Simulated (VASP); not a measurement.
# AlNi (F-43m) in VASP: single point with LDA

Aim: the single point of AlNi with LDA.

All numbers are computed with VASP 6.6.1; they aren't measurements. Logs are shortened: lines on timing, memory, paths and dates and some standing lists are left out, and cuts for length are marked.

## 1. The cell of the first run

The structure is cubic, space group F-43m (No. 216). Conventional cell: a = 4.956 Å, b = 4.956 Å, c = 4.956 Å, α = 90.00°, β = 90.00°, γ = 90.00°. Within 2.8 Å of Al (site symmetry -43m) lie 4 Ni at 2.15 Å. Within 2.8 Å of Ni (site symmetry -43m) lie 4 Al at 2.15 Å.

## 2. Single point, LDA

Input file POSCAR:

```
AlNi
1.0
    0.0000000000      2.4781570000      2.4781570000
    2.4781570000      0.0000000000      2.4781570000
    2.4781570000      2.4781570000      0.0000000000
Al Ni
1 1
Direct
    0.0000000000      0.0000000000      0.0000000000
    0.2500000000      0.2500000000      0.2500000000
```

Input file INCAR.step1:

```
SYSTEM = AlNi
PREC = Accurate
ENCUT = 520
EDIFF = 1E-6
ISMEAR = -1
SIGMA = 0.1
LREAL = .FALSE.
LASPH = .TRUE.
NELM = 120
ALGO = Normal
ISIF = 2
LWAVE = .FALSE.
LCHARG = .TRUE.
LMAXMIX = 4
NBANDS = 14
GGA_COMPAT = .FALSE.
NEDOS = 2001
LORBIT = 11
```

Input file KPOINTS.step1:

```
Automatic mesh
0
G
  12 12 12
  0 0 0
```

Input file INCAR.step2:

```
SYSTEM = AlNi
PREC = Accurate
ENCUT = 520
EDIFF = 1E-6
ISMEAR = -5
SIGMA = 0.1
LREAL = .FALSE.
LASPH = .TRUE.
NELM = 120
ALGO = Normal
ISIF = 2
LWAVE = .FALSE.
LCHARG = .FALSE.
LMAXMIX = 4
LORBIT = 11
NBANDS = 14
NEDOS = 2001
ICHARG = 11
GGA_COMPAT = .FALSE.
```

Input file KPOINTS.step2:

```
Automatic mesh
0
G
  18 18 18
  0 0 0
```

Potentials or basis: VASP PAW LDA potentials, release 64 (Al, Ni).

Started as:

```
cat potpaw_LDA.64/Al/POTCAR potpaw_LDA.64/Ni/POTCAR > POTCAR
cp INCAR.step1 INCAR
cp KPOINTS.step1 KPOINTS
mpirun -np 1 vasp_std > vasp.out
cp INCAR.step2 INCAR
cp KPOINTS.step2 KPOINTS
mpirun -np 1 vasp_std > vasp.out
```

OUTCAR:

```text
SYSTEM = AlNi
   PREC = Accurate
   ENCUT = 520
   EDIFF = 1E-6
   ISMEAR = -5
   LREAL = .FALSE.
   LASPH = .TRUE.
   NELM = 120
   ISIF = 2
   LORBIT = 11
   ICHARG = 11

 ion  position               nearest neighbor table
   1  0.000  0.000  0.000-   2 2.15   2 2.15   2 2.15   2 2.15
   2  0.250  0.250  0.250-   1 2.15   1 2.15   1 2.15   1 2.15

  LATTYP: Found a face centered cubic cell.
 ALAT       =     4.9563140000

  Lattice vectors:

 A1 = (   0.0000000000,   2.4781570000,   2.4781570000)
 A2 = (   2.4781570000,   0.0000000000,   2.4781570000)
 A3 = (   2.4781570000,   2.4781570000,   0.0000000000)

Analysis of symmetry for initial positions (statically):
=====================================================================
 Subroutine PRICEL returns:
 Original cell was already a primitive cell.

 Routine SETGRP: Setting up the symmetry group for a
 face centered cubic supercell.

 Subroutine GETGRP returns: Found 24 space group operations
 (whereof 24 operations were pure point group operations)
 out of a pool of 48 trial point group operations.

The static configuration has the point symmetry T_d .

Analysis of symmetry for dynamics (positions and initial velocities):
=====================================================================
 Subroutine PRICEL returns:
 Original cell was already a primitive cell.

 Routine SETGRP: Setting up the symmetry group for a
 face centered cubic supercell.

 Subroutine GETGRP returns: Found 24 space group operations
 (whereof 24 operations were pure point group operations)
 out of a pool of 48 trial point group operations.

The dynamic configuration has the point symmetry T_d .

 Subroutine INISYM returns: Found 24 space group operations
 (whereof 24 operations are pure point group operations),
 and found     1 'primitive' translations

----------------------------------------------------------------------------------------

                                     Primitive cell

  volume of cell :      30.4380

  direct lattice vectors                    reciprocal lattice vectors
     0.000000000  2.478157000  2.478157000    -0.201762842  0.201762842  0.201762842
     2.478157000  0.000000000  2.478157000     0.201762842 -0.201762842  0.201762842
     2.478157000  2.478157000  0.000000000     0.201762842  0.201762842 -0.201762842

  length of vectors
     3.504643239  3.504643239  3.504643239     0.349463494  0.349463494  0.349463494

  position of ions in fractional coordinates (direct lattice)
     0.000000000  0.000000000  0.000000000
     0.250000000  0.250000000  0.250000000

  ion indices of the primitive-cell ions
   primitive index   ion index
                 1           1
                 2           2

----------------------------------------------------------------------------------------

 KPOINTS: Automatic mesh

Automatic generation of k-mesh.
 Grid dimensions read from file:
 generate k-points for:   18   18   18

 Generating k-lattice:

  Cartesian coordinates                     Fractional coordinates (reciprocal lattice)
    -0.011209047  0.011209047  0.011209047     0.055555556  0.000000000  0.000000000
     0.011209047 -0.011209047  0.011209047     0.000000000  0.055555556  0.000000000
     0.011209047  0.011209047 -0.011209047     0.000000000  0.000000000  0.055555556

  Length of vectors
     0.019414639  0.019414639  0.019414639

  Shift w.r.t. Gamma in fractional coordinates (k-lattice)
     0.000000000  0.000000000  0.000000000

 TETIRR: Found    806 inequivalent tetrahedra from    34992

 Subroutine IBZKPT returns following result:
 ===========================================

 Found    195 irreducible k-points:

 Following reciprocal coordinates:
            Coordinates               Weight
  0.000000  0.000000  0.000000      1.000000
  0.055556  0.000000  0.000000      8.000000
  0.111111  0.000000  0.000000      8.000000
  0.166667  0.000000  0.000000      8.000000
  0.222222  0.000000  0.000000      8.000000
  0.277778  0.000000  0.000000      8.000000
[... 16 lines left out ...]
 -0.277778  0.055556  0.000000     24.000000
 -0.222222  0.055556  0.000000     24.000000
 [... further k-points ...]
   k-points           NKPTS =    195   k-points in BZ     NKDIM =    195   number of bands    NBANDS=     14
   number of dos      NEDOS =   2001   number of ions     NIONS =      2
   total plane-waves  NPLWV =  21952
   dimension x,y,z NGX =    28 NGY =   28 NGZ =   28
   dimension x,y,z NGXF=    56 NGYF=   56 NGZF=   56
   ions per type =               1   1
   NGX,Y,Z   is equivalent  to a cutoff of  13.28, 13.28, 13.28 a.u.
   NGXF,Y,Z  is equivalent  to a cutoff of  26.56, 26.56, 26.56 a.u.
 SYSTEM =  AlNi
   PREC   = accura    normal or accurate (medium, high low for compatibility)
   ISTART =      0    job   : 0-new  1-cont  2-samecut
   ICHARG =     11    charge: 1-file 2-atom 10-const
   ISPIN  =      1    spin polarized calculation?
   LNONCOLLINEAR =      F non collinear calculations
   LSORBIT =      F    spin-orbit coupling
   LASPH  =      T    aspherical Exc in radial PAW
   ENCUT  =  520.0 eV  38.22 Ry    6.18 a.u.   6.52  6.52  6.52*2*pi/ulx,y,z
   NELM   =    120;   NELMIN=  2; NELMDL=  0     # of ELM steps
   EDIFF  = 0.1E-05   stopping-criterion for ELM
   LREAL  =      F    real-space projection
   EDIFFG = 0.1E-04   stopping-criterion for IOM
   NSW    =      0    number of steps for IOM
   IBRION =     -1    ionic relax: 0-MD 1-quasi-New 2-CG
   NFREE  =      0    steps in history (QN), initial steepest desc. (CG)
   ISIF   =      2    stress and relaxation
   ISYM   =      2    0-nonsym 1-usesym 2-fastsym
   POTIM  = 0.5000    time-step for ionic-motion
   TEBEG  =    0.0;   TEEND  =   0.0 temperature during run
   PSTRESS=    0.0 pullay stress
   NELECT =      13.0000    total number of electrons
   NUPDOWN=      -1.0000    fix difference up-down
   EMIN   =  10.00;   EMAX   =-10.00  energy-range for DOS
   EFERMI =   0.00;   METHOD = LEGACY
   ISMEAR =    -5;   SIGMA  =   0.10  broadening in eV -4-tet -1-fermi 0-gaus
   EFERMI_NEDOS =   21; number of points for ismear=-14 and -15
   IALGO  =     38    algorithm
   IMIX   =      4    mixing-type and parameters
     AMIX     =   0.40;   BMIX     =  1.00
     AMIX_MAG =   1.60;   BMIX_MAG =  1.00
  volume/ion in A,a.u.               =      15.22       102.70
  Fermi-wavevector in a.u.,A,eV,Ry     =   1.232870  2.329786 20.680412  1.519967
  Thomas-Fermi vector in A             =   2.367623
   LORBIT       =     11    0 simple, 1 ext, 2 COOP (PROOUT), +10 PAW based schemes
   GGA     = CA    functional components
   LHFCALC =     F    Hartree Fock is set to
   AEXX    =    0.0000 exact exchange contribution
   IVDW    =     0    specifies the selected vdW correction
   LEPSILON=     F    determine dielectric tensor
   LRPA    =     F    only Hartree local field effects (RPA)
 non-spin polarized calculation
 Fermi weights with tetrahedron method with Bloechl corrections
  energy-cutoff  :      520.00
  volume of cell :       30.44
 maximum number of plane-waves:       869
 NGX is ok and might be reduce to    28

 number of electron      13.0000009 magnetization

 Free energy of the ion-electron system (eV)
  ---------------------------------------------------
  ext. energy  EPLUGINS =         0.00000000
  ---------------------------------------------------
  free energy    TOTEN  =        -9.44552676 eV

  energy without entropy =       -9.44552676  energy(sigma->0) =       -9.44552676

 E-fermi :   6.3299     XC(G=0): -10.8955

 val. band max:        6.3667260508   @ k =  -0.2778   0.3889   0.1111
 cond. band min:       6.3197385655   @ k =   0.4444   0.1667   0.0556
 fundamental gap:     -0.0469874852
 Fermi energy:         6.3299456158

 k-point     1 :       0.0000    0.0000    0.0000
  band No.  band energies     occupation
      1      -2.5640      2.00000
      2       3.8045      2.00000
      3       3.8045      2.00000
      4       3.8045      2.00000
      5       4.5282      2.00000
      6       4.5282      2.00000
      7      14.2352      0.00000
      8      14.2352      0.00000
      9      14.2352      0.00000
     10      15.5585      0.00000
     11      15.5585      0.00000
     12      15.5585      0.00000
     13      19.1001      0.00000
     14      20.6605      0.00000

 k-point     2 :       0.0556    0.0000    0.0000
  band No.  band energies     occupation
      1      -2.5079      2.00000
      2       3.7920      2.00000
      3       3.8145      2.00000
      4       3.8145      2.00000
      5       4.5244      2.00000
      6       4.5244      2.00000
      7      13.4212      0.00000
      8      14.0539      0.00000
      9      14.0539      0.00000
     10      15.7724      0.00000
     11      15.7724      0.00000
     12      16.0128      0.00000
     13      19.2535      0.00000
     14      20.5616      0.00000

 k-point     3 :       0.1111    0.0000    0.0000
  band No.  band energies     occupation
      1      -2.3404      2.00000
      2       3.7553      2.00000
      3       3.8420      2.00000
      4       3.8420      2.00000
      5       4.5155      2.00000
      6       4.5155      2.00000
      7      12.0593      0.00000
      8      13.6934      0.00000
      9      13.6934      0.00000
     10      16.1983      0.00000
     11      16.1983      0.00000
     12      16.3824      0.00000
     13      19.4857      0.00000
     14      19.8576      0.00000

 k-point     4 :       0.1667    0.0000    0.0000
  band No.  band energies     occupation
      1      -2.0638      2.00000
      2       3.6957      2.00000
      3       3.8790      2.00000
      4       3.8790      2.00000
      5       4.5089      2.00000
      6       4.5089      2.00000
      7      10.6303      0.00000
      8      13.3134      0.00000
      9      13.3134      0.00000
     10      16.4575      0.00000
     11      16.5541      0.00000
     12      16.5541      0.00000
     13      19.4362      0.00000
     14      19.4420      0.00000

 k-point     5 :       0.2222    0.0000    0.0000
  band No.  band energies     occupation
      1      -1.6826      2.00000
      2       3.6132      2.00000
      3       3.9136      2.00000
      4       3.9136      2.00000
      5       4.5155      2.00000
      6       4.5155      2.00000
      7       9.2407      0.00000
      8      12.9590      0.00000
      9      12.9590      0.00000
     10      16.3839      0.00000
     11      16.6109      0.00000
[... 276 lines left out ...]
 k-point    22 :      -0.3333    0.0556    0.0000
  band No.  band energies     occupation
      1      -0.4003      2.00000
      2       3.2862      2.00000
      3       3.9204      2.00000
      4       3.9574      2.00000
      5       4.5584      2.00000
      6       4.6581      2.00000
      7       6.4974      0.48480
      8      11.5779      0.00000
      9      12.5715      0.00000
     10      15.6810      0.00000
     11      15.8592      0.00000
     12      16.8020      0.00000
     13      19.1131      0.00000
     14      20.6287      0.00000

 k-point    23 :      -0.2778    0.0556    0.0000
  band No.  band energies     occupation
      1      -0.9793      2.00000
      2       3.4577      2.00000
      3       3.9247      2.00000
      4       3.9578      2.00000
      5       4.5013      2.00000
      6       4.6117      2.00000
      7       7.5751      0.00000
      8      11.7266      0.00000
      9      12.9629      0.00000
     10      15.9962      0.00000
     11      16.0341      0.00000
     12      16.9484      0.00000
     13      19.1827      0.00000
     14      19.7184      0.00000

 k-point    24 :      -0.2222    0.0556    0.0000
  band No.  band energies     occupation
      1      -1.4853      2.00000
      2       3.5758      2.00000
      3       3.9164      2.00000
      4       3.9401      2.00000
      5       4.4680      2.00000
      6       4.5728      2.00000
      7       8.8238      0.00000
      8      11.9537      0.00000
      9      13.3825      0.00000
     10      16.1108      0.00000
     11      16.3743      0.00000
     12      17.1143      0.00000
     13      19.0317      0.00000
     14      19.0480      0.00000

 [... further k-points ...]

------------------------ aborting loop because EDIFF is reached ----------------------------------------

  FORCE on cell =-STRESS in cart. coord.  units (eV):
  Direction    XX          YY          ZZ          XY          YZ          ZX
  --------------------------------------------------------------------------------------
  -------------------------------------------------------------------------------------
  Total        3.3332761      3.3332761      3.3332761      0.0000000      0.0000000      0.0000000
  in kB      175.4548699    175.4548699    175.4548699      0.0000000      0.0000000      0.0000000
  external PRESSURE =     175.4548699 kB  Pullay stress =       0.0000000 kB

 VOLUME and BASIS-vectors are now :
 -----------------------------------------------------------------------------
  energy-cutoff  :      520.00
  volume of cell :       30.44
      direct lattice vectors                 reciprocal lattice vectors
     0.000000000  2.478157000  2.478157000    -0.201762842  0.201762842  0.201762842
     2.478157000  0.000000000  2.478157000     0.201762842 -0.201762842  0.201762842
     2.478157000  2.478157000  0.000000000     0.201762842  0.201762842 -0.201762842

 POSITION                                       TOTAL-FORCE (eV/Angst)
 -----------------------------------------------------------------------------------
      0.00000      0.00000      0.00000         0.000000     -0.000000      0.000000
      1.23908      1.23908      1.23908        -0.000000      0.000000     -0.000000
 -----------------------------------------------------------------------------------
    total drift:                                0.000001      0.000001      0.000001

  FREE ENERGIE OF THE ION-ELECTRON SYSTEM (eV)
  ---------------------------------------------------
  free  energy   TOTEN  =        -9.4455267626 eV

  energy  without entropy=       -9.4455267626  energy(sigma->0) =       -9.44552676

 total charge

# of ion       s       p       d       tot
------------------------------------------
    1        0.520   0.410   0.000   0.929
    2        0.652   0.368   8.639   9.658
--------------------------------------------------
tot          1.171   0.778   8.639  10.588
```

Run time: 57 s. Hardware: 1 thread of Intel Xeon 8481C, shared host; peak memory 0.21 GiB.

Results:

- Valence electrons inside the program's atomic spheres: Al 0.93; Ni 9.66
